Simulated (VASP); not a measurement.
# MnB6 (P6/m) in VASP: a series of runs

The runs below take MnB6 through single point, relaxation of cell and atoms, with PBE.

All numbers are computed with VASP 6.6.1; they aren't measurements. Logs are shortened: lines on timing, memory, paths and dates and some standing lists are left out, and cuts for length are marked.

### Step 1. The cell of the first run

Symmetry: P6/m, No. 175, hexagonal system. The conventional cell has a = 4.607 Å, b = 4.607 Å, c = 2.734 Å, α = 90.00°, β = 90.00°, γ = 120.00°. Mn (site symmetry 6/m) has 12 B at 2.19 Å and 2 Mn at 2.73 Å within 2.9 Å. Within 2.3 Å of B (site symmetry m) lie 5 B at 1.71 to 1.83 Å and 2 Mn at 2.19 Å.

The cell was generated, and may not be a known phase.

### Step 2. Single point, PBE, collinear spin, ferromagnetic start

Contents of INCAR:

```
PREC = Accurate
ENCUT = 520
EDIFF = 1E-6
ISMEAR = 0
SIGMA = 0.2
LREAL = F
LASPH = T
NELM = 150
ALGO = Normal
ISIF = 2
LWAVE = F
LCHARG = T
ISPIN = 2
MAGMOM = 4 0 0 0 0 0 0
LORBIT = 11
LMAXMIX = 4
GGA = PE
LELF = T
LVHAR = T
NBANDS = 28
```

Contents of KPOINTS:

```
regular mesh
0
Gamma
  4 4 5
```

Contents of POSCAR:

```
MnB6
1.0
    4.6072749150      0.0000000000      0.0000000000
   -2.3036374575      3.9900171186      0.0000000000
    0.0000000000      0.0000000000      2.7337099045
Mn B
1 6
Direct
    0.0000000000      0.0000000000      0.0000000000
    0.8513591782      0.5773675435      0.5000000000
    0.4226324565      0.2739916347      0.5000000000
    0.7260083653      0.1486408218      0.5000000000
    0.1486408218      0.4226324565      0.5000000000
    0.5773675435      0.7260083653      0.5000000000
    0.2739916347      0.8513591782      0.5000000000
```

Potentials or basis: VASP PAW PBE potentials, release 64 (Mn_pv, B).

On the command line:

```sh
cat potpaw_PBE.64/Mn_pv/POTCAR potpaw_PBE.64/B/POTCAR > POTCAR
mpirun -np 1 vasp_std > vasp.out
```

OUTCAR:

```text
PREC = Accurate
   ENCUT = 520
   EDIFF = 1E-6
   ISMEAR = 0
   LREAL = F
   LASPH = T
   NELM = 150
   ISIF = 2
   ISPIN = 2
   LORBIT = 11
   GGA = PE

 ion  position               nearest neighbor table
   1  0.000  0.000  0.000-   2 2.19   5 2.19   2 2.19   5 2.19   3 2.19   3 2.19   6 2.19   6 2.19
                             4 2.19   4 2.19   7 2.19   7 2.19
   2  0.851  0.577  0.500-   7 1.71   6 1.71   4 1.76   3 1.76   5 1.83   1 2.19   1 2.19
   3  0.423  0.274  0.500-   7 1.71   5 1.71   2 1.76   4 1.76   6 1.83   1 2.19   1 2.19
   4  0.726  0.149  0.500-   6 1.71   5 1.71   2 1.76   3 1.76   7 1.83   1 2.19   1 2.19
   5  0.149  0.423  0.500-   4 1.71   3 1.71   7 1.76   6 1.76   2 1.83   1 2.19   1 2.19
   6  0.577  0.726  0.500-   4 1.71   2 1.71   5 1.76   7 1.76   3 1.83   1 2.19   1 2.19
   7  0.274  0.851  0.500-   3 1.71   2 1.71   5 1.76   6 1.76   4 1.83   1 2.19   1 2.19

  LATTYP: Found a hexagonal cell.
 ALAT       =     4.6072749150
 C/A-ratio  =     0.5933463826

  Lattice vectors:

 A1 = (   4.6072749150,   0.0000000000,   0.0000000000)
 A2 = (  -2.3036374575,   3.9900171186,   0.0000000000)
 A3 = (   0.0000000000,   0.0000000000,   2.7337099045)

Analysis of symmetry for initial positions (statically):
=====================================================================
 Subroutine PRICEL returns:
 Original cell was already a primitive cell.

 Routine SETGRP: Setting up the symmetry group for a
 hexagonal supercell.

 Subroutine GETGRP returns: Found 12 space group operations
 (whereof 12 operations were pure point group operations)
 out of a pool of 24 trial point group operations.

The static configuration has the point symmetry C_6h.

Analysis of symmetry for dynamics (positions and initial velocities):
=====================================================================
 Subroutine PRICEL returns:
 Original cell was already a primitive cell.

 Routine SETGRP: Setting up the symmetry group for a
 hexagonal supercell.

 Subroutine GETGRP returns: Found 12 space group operations
 (whereof 12 operations were pure point group operations)
 out of a pool of 24 trial point group operations.

The dynamic configuration has the point symmetry C_6h.

Analysis of structural, dynamic, and magnetic symmetry:
=====================================================================
 Subroutine PRICEL returns:
 Original cell was already a primitive cell.

 Routine SETGRP: Setting up the symmetry group for a
 hexagonal supercell.

 Subroutine GETGRP returns: Found 12 space group operations
 (whereof 12 operations were pure point group operations)
 out of a pool of 24 trial point group operations.

The overall configuration has the point symmetry C_6h.

 Subroutine INISYM returns: Found 12 space group operations
 (whereof 12 operations are pure point group operations),
 and found     1 'primitive' translations

----------------------------------------------------------------------------------------

                                     Primitive cell

  volume of cell :      50.2541

  direct lattice vectors                    reciprocal lattice vectors
     4.607274915  0.000000000  0.000000000     0.217048042  0.125312746  0.000000000
    -2.303637457  3.990017119  0.000000000     0.000000000  0.250625491  0.000000000
     0.000000000  0.000000000  2.733709904     0.000000000  0.000000000  0.365803262

  length of vectors
     4.607274915  4.607274915  2.733709904     0.250625491  0.250625491  0.365803262

  position of ions in fractional coordinates (direct lattice)
     0.000000000  0.000000000  0.000000000
     0.851359178  0.577367544  0.500000000
     0.422632456  0.273991635  0.500000000
     0.726008365  0.148640822  0.500000000
     0.148640822  0.422632456  0.500000000
     0.577367544  0.726008365  0.500000000
     0.273991635  0.851359178  0.500000000

  ion indices of the primitive-cell ions
   primitive index   ion index
                 1           1
                 2           2
                 3           3
                 4           4
[... 44 lines left out ...]
   k-points           NKPTS =     12   k-points in BZ     NKDIM =     12   number of bands    NBANDS=     28
   number of dos      NEDOS =    301   number of ions     NIONS =      7
   total plane-waves  NPLWV =  25920
   dimension x,y,z NGX =    36 NGY =   36 NGZ =   20
   dimension x,y,z NGXF=    72 NGYF=   72 NGZF=   40
   ions per type =               1   6
   NGX,Y,Z   is equivalent  to a cutoff of  12.99, 12.99, 12.16 a.u.
   NGXF,Y,Z  is equivalent  to a cutoff of  25.98, 25.98, 24.33 a.u.
 SYSTEM =  unknown system
   PREC   = accura    normal or accurate (medium, high low for compatibility)
   ISTART =      0    job   : 0-new  1-cont  2-samecut
   ICHARG =      2    charge: 1-file 2-atom 10-const
   ISPIN  =      2    spin polarized calculation?
   LNONCOLLINEAR =      F non collinear calculations
   LSORBIT =      F    spin-orbit coupling
   LASPH  =      T    aspherical Exc in radial PAW
   ENCUT  =  520.0 eV  38.22 Ry    6.18 a.u.   8.57  8.57  5.08*2*pi/ulx,y,z
   NELM   =    150;   NELMIN=  2; NELMDL= -5     # of ELM steps
   EDIFF  = 0.1E-05   stopping-criterion for ELM
   LREAL  =      F    real-space projection
   EDIFFG = 0.1E-04   stopping-criterion for IOM
   NSW    =      0    number of steps for IOM
   IBRION =     -1    ionic relax: 0-MD 1-quasi-New 2-CG
   NFREE  =      0    steps in history (QN), initial steepest desc. (CG)
   ISIF   =      2    stress and relaxation
   ISYM   =      2    0-nonsym 1-usesym 2-fastsym
   POTIM  = 0.5000    time-step for ionic-motion
   TEBEG  =    0.0;   TEEND  =   0.0 temperature during run
   PSTRESS=    0.0 pullay stress
   NELECT =      31.0000    total number of electrons
   NUPDOWN=      -1.0000    fix difference up-down
   EMIN   =  10.00;   EMAX   =-10.00  energy-range for DOS
   EFERMI =   0.00;   METHOD = LEGACY
   ISMEAR =     0;   SIGMA  =   0.20  broadening in eV -4-tet -1-fermi 0-gaus
   EFERMI_NEDOS =   21; number of points for ismear=-14 and -15
   IALGO  =     38    algorithm
   IMIX   =      4    mixing-type and parameters
     AMIX     =   0.40;   BMIX     =  1.00
     AMIX_MAG =   1.60;   BMIX_MAG =  1.00
  volume/ion in A,a.u.               =       7.18        48.45
  Fermi-wavevector in a.u.,A,eV,Ry     =   1.393600  2.633523 26.424179  1.942122
  Thomas-Fermi vector in A             =   2.517231
   LORBIT       =     11    0 simple, 1 ext, 2 COOP (PROOUT), +10 PAW based schemes
   GGA     = PE    functional components
   LHFCALC =     F    Hartree Fock is set to
   AEXX    =    0.0000 exact exchange contribution
   IVDW    =     0    specifies the selected vdW correction
   LEPSILON=     F    determine dielectric tensor
   LRPA    =     F    only Hartree local field effects (RPA)
 spin polarized calculation
 Gauss-broadening in eV      SIGMA  =   0.20
  energy-cutoff  :      520.00
  volume of cell :       50.25
 maximum number of plane-waves:      1372
 NGX is ok and might be reduce to    36
   NGX = 17   NGY = 17   NGZ = 11

 number of electron      31.0000018 magnetization       0.0524745

 number of electron      31.0000018 magnetization      -0.0002136

 Free energy of the ion-electron system (eV)
  ---------------------------------------------------
  ext. energy  EPLUGINS =         0.00000000
  ---------------------------------------------------
  free energy    TOTEN  =       -48.55672277 eV

  energy without entropy =      -48.51956445  energy(sigma->0) =      -48.53814361

 E-fermi :   8.5755     XC(G=0): -12.5512

 val. band max:        8.5421402733   @ k =   0.2500   0.2500   0.2000
 cond. band min:       8.8098772292   @ k =   0.5000   0.0000   0.4000
 fundamental gap:      0.2677369559
 Fermi energy:         8.5754808741

 spin component 1

 k-point     1 :       0.0000    0.0000    0.0000
  band No.  band energies     occupation
      1     -39.9134      1.00000
      2     -39.4193      1.00000
      3     -39.4193      1.00000
      4      -7.6483      1.00000
      5      -1.8186      1.00000
      6      -1.8186      1.00000
[... 349 lines left out ...]
     26      19.2521      0.00000
     27      19.9649      0.00000
 Fermi energy:         8.5754808741

 spin component 2

 k-point     1 :       0.0000    0.0000    0.0000
  band No.  band energies     occupation
      1     -39.9139      1.00000
      2     -39.4197      1.00000
      3     -39.4197      1.00000
      4      -7.6483      1.00000
      5      -1.8186      1.00000
      6      -1.8186      1.00000
[... 349 lines left out ...]
     26      19.2521      0.00000
     27      19.9649      0.00000
 [bands above 27 left out]

------------------------ aborting loop because EDIFF is reached ----------------------------------------

  FORCE on cell =-STRESS in cart. coord.  units (eV):
  Direction    XX          YY          ZZ          XY          YZ          ZX
  --------------------------------------------------------------------------------------
  -------------------------------------------------------------------------------------
  Total       -0.0102118     -0.0102118      0.0123569      0.0000003     -0.0000000     -0.0000000
  in kB       -0.3255683     -0.3255683      0.3939585      0.0000109     -0.0000000     -0.0000000
  external PRESSURE =      -0.0857260 kB  Pullay stress =       0.0000000 kB

 VOLUME and BASIS-vectors are now :
 -----------------------------------------------------------------------------
  energy-cutoff  :      520.00
  volume of cell :       50.25
      direct lattice vectors                 reciprocal lattice vectors
     4.607274915  0.000000000  0.000000000     0.217048042  0.125312746  0.000000000
    -2.303637457  3.990017119  0.000000000     0.000000000  0.250625491  0.000000000
     0.000000000  0.000000000  2.733709904     0.000000000  0.000000000  0.365803262

 POSITION                                       TOTAL-FORCE (eV/Angst)
 -----------------------------------------------------------------------------------
      0.00000      0.00000      0.00000        -0.000000      0.000000     -0.000000
      2.59240      2.30371      1.36685         0.044102     -0.010569     -0.000000
      1.31601      1.09323      1.36685        -0.012898      0.043478     -0.000000
      3.00251      0.59308      1.36685        -0.031204     -0.032909      0.000000
     -0.28876      1.68631      1.36685        -0.044102      0.010569      0.000000
      0.98763      2.89679      1.36685         0.012898     -0.043478      0.000000
     -0.69887      3.39694      1.36685         0.031204      0.032909      0.000000
 -----------------------------------------------------------------------------------
    total drift:                                0.000000      0.000000      0.000000

  FREE ENERGIE OF THE ION-ELECTRON SYSTEM (eV)
  ---------------------------------------------------
  free  energy   TOTEN  =       -48.5567227718 eV

  energy  without entropy=      -48.5195644549  energy(sigma->0) =      -48.53814361

 total charge

# of ion       s       p       d       tot
------------------------------------------
    1        0.335   6.456   5.420  12.211
    2        0.670   1.338   0.000   2.008
    3        0.670   1.338   0.000   2.008
    4        0.670   1.338   0.000   2.008
    5        0.670   1.338   0.000   2.008
    6        0.670   1.338   0.000   2.008
    7        0.670   1.338   0.000   2.008
--------------------------------------------------
tot          4.352  14.484   5.420  24.257

 magnetization (x)

# of ion       s       p       d       tot
------------------------------------------
    1       -0.000  -0.000  -0.000  -0.000
    2        0.000   0.000   0.000   0.000
    3        0.000   0.000   0.000   0.000
    4        0.000   0.000   0.000   0.000
    5        0.000   0.000   0.000   0.000
    6        0.000   0.000   0.000   0.000
    7        0.000   0.000   0.000   0.000
--------------------------------------------------
tot          0.000   0.000  -0.000   0.000
```

It took 47 s on 1 thread of Intel Xeon 8259CL, shared host; peak memory 0.19 GiB.

What came out:

```
Free energy                                           : -48.5567 eV
Pressure                                              : 0.0 GPa
Largest force                                         : 0.045 eV/Å
Net moment                                            : 0.00 μB per cell
Valence electrons inside the program's atomic spheres : Mn 12.21; B 2.01
```

Forces on the atoms (eV/Å):
```
Mn   0.000  0.000  0.000
B    0.044 -0.011  0.000
B   -0.013  0.043  0.000
B   -0.031 -0.033  0.000
B   -0.044  0.011  0.000
B    0.013 -0.043  0.000
B    0.031  0.033  0.000
```

Levels at points of the mesh, in eV from the Fermi level:
Spin up:
```tsv
k point	band 14	band 15	band 16	band 17	band 18	band 19
(0.00, 0.00, 0.00)	-1.60	-0.79	-0.79	4.33	5.75	5.83
(0.50, 0.00, 0.00)	-1.75	-0.74	0.75	2.12	2.37	3.65
```
Spin down:
```csv
k point,band 12,band 13,band 14,band 15,band 16,band 17,band 18,band 19,band 20,band 21
"(0.00, 0.00, 0.00)",-1.78,-1.60,-1.60,-0.79,-0.79,4.33,5.75,5.83,5.83,6.75
"(0.50, 0.00, 0.00)",-2.59,-2.59,-1.75,-0.74,0.75,2.12,2.37,3.65,4.18,5.16
```

Caveat: the k points lie up to 0.46 Å⁻¹ apart; the moments typed at the start vanished in this run.

### Step 3. Relaxation of cell and atoms, PBE

Contents of INCAR:

```
PREC = Accurate ; ENCUT = 600
EDIFF = 1E-6 ; ISMEAR = 0
SIGMA = 0.1 ; LREAL = F
LASPH = T ; NELM = 80
ALGO = Normal ; ISIF = 3
LWAVE = F ; LCHARG = F
GGA = PE ; IBRION = 2
NSW = 100 ; EDIFFG = -0.01
```

Contents of KPOINTS:

```
Automatic mesh
0
Gamma
  12 12 12
```

POSCAR is that of step 2.

Potentials or basis: VASP PAW PBE potentials, release 64 (Mn_pv, B).

On the command line:

```sh
cat potpaw_PBE.64/Mn_pv/POTCAR potpaw_PBE.64/B/POTCAR > POTCAR
mpirun -np 1 vasp_std > vasp.out
```

It took 17 min on 1 thread of Intel Xeon 8259CL, shared host; peak memory 0.34 GiB.

The run converged. Its results:

```
Free energy                           : -48.5268 eV
Relaxed volume                        : 7.19 Å³/atom
Relaxed cell                          : a = 4.603 Å, b = 4.603 Å, c = 2.743 Å, α = 90.00°, β = 90.00°, γ = 120.00°
Space group after relaxing (to 0.1 Å) : P6/m (No. 175)
Energy gained by relaxing             : 0.1 meV/atom
Ionic steps                           : 5
Pressure after relaxing               : 0.0 GPa
Band gap on the k mesh                : zero (an odd number of electrons rules out a gap without spin polarisation)
```

Forces in eV/Å, atoms in the order of the input:
```
Mn   0.000  0.000  0.000
B   -0.002 -0.001  0.000
B    0.002 -0.002  0.000
B    0.001  0.002  0.000
B    0.002  0.001  0.000
B   -0.002  0.002  0.000
B   -0.001 -0.002  0.000
```

The path:
```csv
step,energy change (eV),largest force (eV/Å),pressure (GPa),volume (Å³)
1,0.0000,0.0371,0.05,50.25
2,-0.0005,0.0182,0.10,50.27
3,-0.0006,0.0289,0.22,50.28
4,-0.0007,0.0188,-0.13,50.37
5,-0.0008,0.0026,0.00,50.34
```

Final structure:
```
Mn B
1.0
     4.60329    0.00000    0.00000
    -2.30164    3.98656    0.00000
     0.00000    0.00000    2.74289
Mn B
1 6
Direct
  0.00000 0.00000 0.00000
  0.85222 0.57768 0.50000
  0.42232 0.27455 0.50000
  0.72545 0.14778 0.50000
  0.14778 0.42232 0.50000
  0.57768 0.72545 0.50000
  0.27455 0.85222 0.50000
```

Levels at points of the mesh, in eV from the Fermi level:
```
           k point  band 14  band 15  band 16  band 17  band 18  band 19
(0.00, 0.00, 0.00)    -1.71    -0.87    -0.87     4.28     5.63     5.64
(0.50, 0.00, 0.00)    -1.86    -0.82     0.57     1.99     2.27     3.57
(0.00, 0.00, 0.50)    -1.07    -1.07    -0.65     0.30     1.78     1.78
(0.50, 0.00, 0.50)    -3.01    -1.88     0.07     0.47     1.62     1.74
```

Caveat: the run has no spin polarisation. Spin polarisation is off, so any magnetic state and its effect on volume and gap are missing.

The gap in the log of VASP goes by the Fermi energy; the results here count the filled bands.